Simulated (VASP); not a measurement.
# MnF2 (P4_2/mnm) in VASP: single point with LDA+U

Aim: the single point of MnF2 with LDA+U.

Program: VASP 6.6.1. These are calculated values, not measurements. Logs are shortened: lines on timing, memory, paths and dates and some standing lists are left out, and cuts for length are marked.

**1. The cell of the first run**

Symmetry: P4_2/mnm, No. 136, tetragonal system. Conventional cell: a = 4.873 Å, b = 4.873 Å, c = 3.310 Å, α = 90.00°, β = 90.00°, γ = 90.00°. Mn (site symmetry mmm) has 6 F at 2.10 to 2.13 Å within 2.8 Å. Within 2.8 Å of F (site symmetry m2m) lie 3 Mn at 2.10 to 2.13 Å and 1 F at 2.69 Å.

**2. Single point, LDA+U**

Input file INCAR:

```
PREC = Accurate ; ENCUT = 520
EDIFF = 1E-7 ; ISMEAR = 0
SIGMA = 0.05 ; LREAL = False
LASPH = True ; NELM = 150
ALGO = Normal ; ISIF = 2
LWAVE = False ; LCHARG = True
LMAXMIX = 4 ; LDAU = True
LDAUTYPE = 2 ; LDAUL = 2 -1
LDAUU = 4 0 ; LDAUJ = 0 0
LDAUPRINT = 1 ; LELF = True
LVHAR = True ; NBANDS = 36
```

Input file KPOINTS:

```
Automatic mesh
0
Gamma
  4 4 6
```

Input file POSCAR:

```
MnF2
1.0
    4.8733996600      0.0000000000      0.0000000000
    0.0000000000      4.8733996600      0.0000000000
    0.0000000000      0.0000000000      3.3098997700
Mn F
2 4
Direct
    0.0000000000      0.0000000000      0.0000000000
    0.5000000000      0.5000000000      0.5000000000
    0.3050000000      0.3050000000      0.0000000000
    0.1950000000      0.8050000000      0.5000000000
    0.6950000000      0.6950000000      0.0000000000
    0.8050000000      0.1950000000      0.5000000000
```

Potentials or basis: VASP PAW LDA potentials, release 64 (Mn_pv, F).

Run with:

```console
$ cat potpaw_LDA.64/Mn_pv/POTCAR potpaw_LDA.64/F/POTCAR > POTCAR
$ mpirun -np 1 vasp_std > vasp.out
```

OUTCAR:

```text
PREC = Accurate
   ENCUT = 520
   EDIFF = 1E-7
   ISMEAR = 0
   LREAL = False
   LASPH = True
   NELM = 150
   ISIF = 2

 ion  position               nearest neighbor table
   1  0.000  0.000  0.000-   3 2.10   5 2.10   4 2.13   6 2.13   4 2.13   6 2.13
   2  0.500  0.500  0.500-   4 2.10   6 2.10   5 2.13   3 2.13   3 2.13   5 2.13
   3  0.305  0.305  0.000-   1 2.10   2 2.13   2 2.13
   4  0.195  0.805  0.500-   2 2.10   1 2.13   1 2.13
   5  0.695  0.695  0.000-   1 2.10   2 2.13   2 2.13
   6  0.805  0.195  0.500-   2 2.10   1 2.13   1 2.13

  LATTYP: Found a simple tetragonal cell.
 ALAT       =     4.8733996600
 C/A-ratio  =     0.6791767556

  Lattice vectors:

 A1 = (   4.8733996600,   0.0000000000,   0.0000000000)
 A2 = (   0.0000000000,   4.8733996600,   0.0000000000)
 A3 = (   0.0000000000,   0.0000000000,   3.3098997700)

Analysis of symmetry for initial positions (statically):
=====================================================================
 Subroutine PRICEL returns:
 Original cell was already a primitive cell.

 Routine SETGRP: Setting up the symmetry group for a
 simple tetragonal supercell.

 Subroutine GETGRP returns: Found 16 space group operations
 (whereof  8 operations were pure point group operations)
 out of a pool of 16 trial point group operations.

The static configuration has the point symmetry D_2h.
 The point group associated with its full space group is D_4h.

Analysis of symmetry for dynamics (positions and initial velocities):
=====================================================================
 Subroutine PRICEL returns:
 Original cell was already a primitive cell.

 Routine SETGRP: Setting up the symmetry group for a
 simple tetragonal supercell.

 Subroutine GETGRP returns: Found 16 space group operations
 (whereof  8 operations were pure point group operations)
 out of a pool of 16 trial point group operations.

The dynamic configuration has the point symmetry D_2h.
 The point group associated with its full space group is D_4h.

 Subroutine INISYM returns: Found 16 space group operations
 (whereof  8 operations are pure point group operations),
 and found     1 'primitive' translations

----------------------------------------------------------------------------------------

                                     Primitive cell

  volume of cell :      78.6102

  direct lattice vectors                    reciprocal lattice vectors
     4.873399660  0.000000000  0.000000000     0.205195566  0.000000000  0.000000000
     0.000000000  4.873399660  0.000000000     0.000000000  0.205195566  0.000000000
     0.000000000  0.000000000  3.309899770     0.000000000  0.000000000  0.302123952

  length of vectors
     4.873399660  4.873399660  3.309899770     0.205195566  0.205195566  0.302123952

  position of ions in fractional coordinates (direct lattice)
     0.000000000  0.000000000  0.000000000
     0.500000000  0.500000000  0.500000000
     0.305000000  0.305000000  0.000000000
     0.195000000  0.805000000  0.500000000
     0.695000000  0.695000000  0.000000000
     0.805000000  0.195000000  0.500000000

  ion indices of the primitive-cell ions
   primitive index   ion index
                 1           1
                 2           2
                 3           3
                 4           4
                 5           5
                 6           6

----------------------------------------------------------------------------------------

[... 104 lines left out ...]
 Gauss-broadening in eV      SIGMA  =   0.05
  energy-cutoff  :      520.00
  volume of cell :       78.61
 maximum number of plane-waves:      2144
   NGX = 19   NGY = 19   NGZ = 13

atom =   1  type =  1  l = 2

 onsite density matrix

spin component  1

  0.4631  0.0000  0.4139  0.0000  0.0000
  0.0000  0.5065  0.0000  0.4239  0.0000
  0.4139  0.0000  0.5584  0.0000 -0.0000
  0.0000  0.4239  0.0000  0.5065  0.0000
  0.0000  0.0000 -0.0000  0.0000  0.4889

spin component  2

  0.4631  0.0000  0.4139  0.0000  0.0000
  0.0000  0.5065  0.0000  0.4239  0.0000
  0.4139  0.0000  0.5584  0.0000 -0.0000
  0.0000  0.4239  0.0000  0.5065  0.0000
  0.0000  0.0000 -0.0000  0.0000  0.4889

 occupancies and eigenvectors

  o =  0.0827  v = -0.0000 -0.7071  0.0000  0.7071 -0.0000  0.0000  0.0000  0.0000  0.0000  0.0000      0.0000  0.0000  0.0000  0.0000  0.0000  0.0000  0.0000  0.0000  0.0000  0.0000
  o =  0.0827  v =  0.0000  0.0000  0.0000  0.0000  0.0000 -0.0000 -0.7071  0.0000  0.7071 -0.0000      0.0000  0.0000  0.0000  0.0000  0.0000  0.0000  0.0000  0.0000  0.0000  0.0000
  o =  0.0942  v =  0.7464 -0.0000 -0.6655  0.0000 -0.0000  0.0000  0.0000  0.0000  0.0000  0.0000      0.0000  0.0000  0.0000  0.0000  0.0000  0.0000  0.0000  0.0000  0.0000  0.0000
  o =  0.0942  v =  0.0000  0.0000  0.0000  0.0000  0.0000  0.7464 -0.0000 -0.6655  0.0000 -0.0000      0.0000  0.0000  0.0000  0.0000  0.0000  0.0000  0.0000  0.0000  0.0000  0.0000
  o =  0.4889  v = -0.0000  0.0000 -0.0000  0.0000 -1.0000  0.0000  0.0000  0.0000  0.0000  0.0000      0.0000  0.0000  0.0000  0.0000  0.0000  0.0000  0.0000  0.0000  0.0000  0.0000
  o =  0.4889  v =  0.0000  0.0000  0.0000  0.0000  0.0000 -0.0000  0.0000 -0.0000  0.0000 -1.0000      0.0000  0.0000  0.0000  0.0000  0.0000  0.0000  0.0000  0.0000  0.0000  0.0000
  o =  0.9274  v =  0.0000  0.0000  0.0000  0.0000  0.0000 -0.6655  0.0000 -0.7464  0.0000  0.0000      0.0000  0.0000  0.0000  0.0000  0.0000  0.0000  0.0000  0.0000  0.0000  0.0000
  o =  0.9274  v = -0.6655  0.0000 -0.7464  0.0000  0.0000  0.0000  0.0000  0.0000  0.0000  0.0000      0.0000  0.0000  0.0000  0.0000  0.0000  0.0000  0.0000  0.0000  0.0000  0.0000
  o =  0.9304  v =  0.0000  0.0000  0.0000  0.0000  0.0000 -0.0000 -0.7071 -0.0000 -0.7071 -0.0000      0.0000  0.0000  0.0000  0.0000  0.0000  0.0000  0.0000  0.0000  0.0000  0.0000
  o =  0.9304  v = -0.0000 -0.7071 -0.0000 -0.7071 -0.0000  0.0000  0.0000  0.0000  0.0000  0.0000      0.0000  0.0000  0.0000  0.0000  0.0000  0.0000  0.0000  0.0000  0.0000  0.0000

atom =   2  type =  1  l = 2

 onsite density matrix

spin component  1

  0.4631  0.0000 -0.4139  0.0000  0.0000
  0.0000  0.5065  0.0000 -0.4239  0.0000
 -0.4139  0.0000  0.5584  0.0000  0.0000
  0.0000 -0.4239  0.0000  0.5065  0.0000
  0.0000  0.0000  0.0000  0.0000  0.4889

spin component  2

  0.4631  0.0000 -0.4139  0.0000  0.0000
  0.0000  0.5065  0.0000 -0.4239  0.0000
 -0.4139  0.0000  0.5584  0.0000  0.0000
  0.0000 -0.4239  0.0000  0.5065  0.0000
  0.0000  0.0000  0.0000  0.0000  0.4889

 occupancies and eigenvectors

  o =  0.0827  v =  0.0000  0.7071  0.0000  0.7071  0.0000  0.0000  0.0000  0.0000  0.0000  0.0000      0.0000  0.0000  0.0000  0.0000  0.0000  0.0000  0.0000  0.0000  0.0000  0.0000
  o =  0.0827  v =  0.0000  0.0000  0.0000  0.0000  0.0000  0.0000  0.7071  0.0000  0.7071  0.0000      0.0000  0.0000  0.0000  0.0000  0.0000  0.0000  0.0000  0.0000  0.0000  0.0000
  o =  0.0942  v =  0.0000  0.0000  0.0000  0.0000  0.0000 -0.7464  0.0000 -0.6655  0.0000  0.0000      0.0000  0.0000  0.0000  0.0000  0.0000  0.0000  0.0000  0.0000  0.0000  0.0000
  o =  0.0942  v = -0.7464  0.0000 -0.6655  0.0000  0.0000  0.0000  0.0000  0.0000  0.0000  0.0000      0.0000  0.0000  0.0000  0.0000  0.0000  0.0000  0.0000  0.0000  0.0000  0.0000
  o =  0.4889  v =  0.0000  0.0000 -0.0000  0.0000 -1.0000  0.0000  0.0000  0.0000  0.0000  0.0000      0.0000  0.0000  0.0000  0.0000  0.0000  0.0000  0.0000  0.0000  0.0000  0.0000
  o =  0.4889  v =  0.0000  0.0000  0.0000  0.0000  0.0000  0.0000  0.0000 -0.0000  0.0000 -1.0000      0.0000  0.0000  0.0000  0.0000  0.0000  0.0000  0.0000  0.0000  0.0000  0.0000
  o =  0.9274  v = -0.6655  0.0000  0.7464  0.0000 -0.0000  0.0000  0.0000  0.0000  0.0000  0.0000      0.0000  0.0000  0.0000  0.0000  0.0000  0.0000  0.0000  0.0000  0.0000  0.0000
  o =  0.9274  v =  0.0000  0.0000  0.0000  0.0000  0.0000 -0.6655  0.0000  0.7464  0.0000 -0.0000      0.0000  0.0000  0.0000  0.0000  0.0000  0.0000  0.0000  0.0000  0.0000  0.0000
  o =  0.9304  v =  0.0000  0.0000  0.0000  0.0000  0.0000  0.0000 -0.7071  0.0000  0.7071  0.0000      0.0000  0.0000  0.0000  0.0000  0.0000  0.0000  0.0000  0.0000  0.0000  0.0000
  o =  0.9304  v =  0.0000 -0.7071  0.0000  0.7071  0.0000  0.0000  0.0000  0.0000  0.0000  0.0000      0.0000  0.0000  0.0000  0.0000  0.0000  0.0000  0.0000  0.0000  0.0000  0.0000

 number of electron      54.0000035 magnetization

 Free energy of the ion-electron system (eV)
  ---------------------------------------------------
  ext. energy  EPLUGINS =         0.00000000
  ---------------------------------------------------
  free energy    TOTEN  =       -31.38818831 eV

  energy without entropy =      -31.37763137  energy(sigma->0) =      -31.38290984

 E-fermi :   2.4295     XC(G=0): -10.5495

 val. band max:        2.4216618269   @ k =   0.5000   0.0000   0.3333
 cond. band min:       2.4991964401   @ k =   0.2500   0.2500   0.3333
 fundamental gap:      0.0775346132
 Fermi energy:         2.4294833183

 k-point     1 :       0.0000    0.0000    0.0000
  band No.  band energies     occupation
      1     -45.1663      2.00000
      2     -45.1663      2.00000
      3     -44.8695      2.00000
      4     -44.8695      2.00000
      5     -44.6848      2.00000
      6     -44.6824      2.00000
[... 925 lines left out ...]
     35      10.7687      0.00000
     36      10.7687      0.00000

------------------------ aborting loop because EDIFF is reached ----------------------------------------

  FORCE on cell =-STRESS in cart. coord.  units (eV):
  Direction    XX          YY          ZZ          XY          YZ          ZX
  --------------------------------------------------------------------------------------
  -------------------------------------------------------------------------------------
  Total       -9.8465993     -9.8465993    -12.0432328      0.0000000      0.0000000      0.0000000
  in kB     -200.6864017   -200.6864017   -245.4566284      0.0000000      0.0000000      0.0000000
  external PRESSURE =    -215.6098106 kB  Pullay stress =       0.0000000 kB

 VOLUME and BASIS-vectors are now :
 -----------------------------------------------------------------------------
  energy-cutoff  :      520.00
  volume of cell :       78.61
      direct lattice vectors                 reciprocal lattice vectors
     4.873399660  0.000000000  0.000000000     0.205195566  0.000000000  0.000000000
     0.000000000  4.873399660  0.000000000     0.000000000  0.205195566  0.000000000
     0.000000000  0.000000000  3.309899770     0.000000000  0.000000000  0.302123952

 POSITION                                       TOTAL-FORCE (eV/Angst)
 -----------------------------------------------------------------------------------
      0.00000      0.00000      0.00000        -0.000000      0.000000      0.000000
      2.43670      2.43670      1.65495        -0.000000      0.000000      0.000000
      1.48639      1.48639      0.00000         0.114036      0.114036     -0.000000
      0.95031      3.92309      1.65495        -0.114036      0.114036     -0.000000
      3.38701      3.38701      0.00000        -0.114036     -0.114036      0.000000
      3.92309      0.95031      1.65495         0.114036     -0.114036      0.000000
 -----------------------------------------------------------------------------------
    total drift:                                0.000000      0.000000      0.000000

  FREE ENERGIE OF THE ION-ELECTRON SYSTEM (eV)
  ---------------------------------------------------
  free  energy   TOTEN  =       -31.3881883142 eV

  energy  without entropy=      -31.3776313672  energy(sigma->0) =      -31.38290984
```

Wall time 59 s (1 thread of Intel Xeon Platinum 8488C (Sapphire Rapids), shared host); peak memory 0.18 GiB.

What came out:

* Free energy: -31.3882 eV
* Pressure: -21.6 GPa
* Largest force: 0.161 eV/Å
* Band gap on the k mesh: zero (bands 27 and 28 overlap by 0.27 eV)

Forces on the atoms (eV/Å):
```
Mn   0.000  0.000  0.000
Mn   0.000  0.000  0.000
F    0.114  0.114  0.000
F   -0.114  0.114  0.000
F   -0.114 -0.114  0.000
F    0.114 -0.114  0.000
```

Stress tensor (GPa, compression positive):
```
-20.07   0.00   0.00
  0.00 -20.07   0.00
  0.00   0.00 -24.55
```

Levels at points of the mesh, in eV from the Fermi level:
```
           k point  band 24  band 25  band 26  band 27  band 28  band 29  band 30  band 31
(0.00, 0.00, 0.00)    -1.35    -1.35    -1.35    -0.18     0.45     1.56     1.84     2.69
(0.50, 0.00, 0.00)    -1.34    -1.30    -1.30     0.12     0.12     2.25     2.25     2.65
(0.50, 0.50, 0.00)    -1.40    -1.34    -1.34     0.15     0.15     1.92     1.92     2.69
(0.00, 0.00, 0.50)    -1.10    -1.09    -1.09    -0.06    -0.06     2.12     2.12     2.30
(0.50, 0.00, 0.50)    -1.27    -1.09    -1.09    -0.05    -0.05     1.91     1.91     2.73
(0.50, 0.50, 0.50)    -1.19    -1.10    -1.10    -0.13    -0.13     2.25     2.25     2.28
```

Eigenvalues of the final occupation matrices:
```csv
site,spin,trace,eigenvalues
site 1 d,1,2.52,0.08 0.09 0.49 0.93 0.93
site 1 d,2,2.52,0.08 0.09 0.49 0.93 0.93
site 2 d,1,2.52,0.08 0.09 0.49 0.93 0.93
site 2 d,2,2.52,0.08 0.09 0.49 0.93 0.93
```

Caveat: the cell stands under tension; the run has no spin polarisation; U without spin polarisation on a metal has little footing. Spin polarisation is off, so any magnetic state and its effect on volume and gap are missing.

The gap in the log of VASP goes by the Fermi energy; the results here count the filled bands.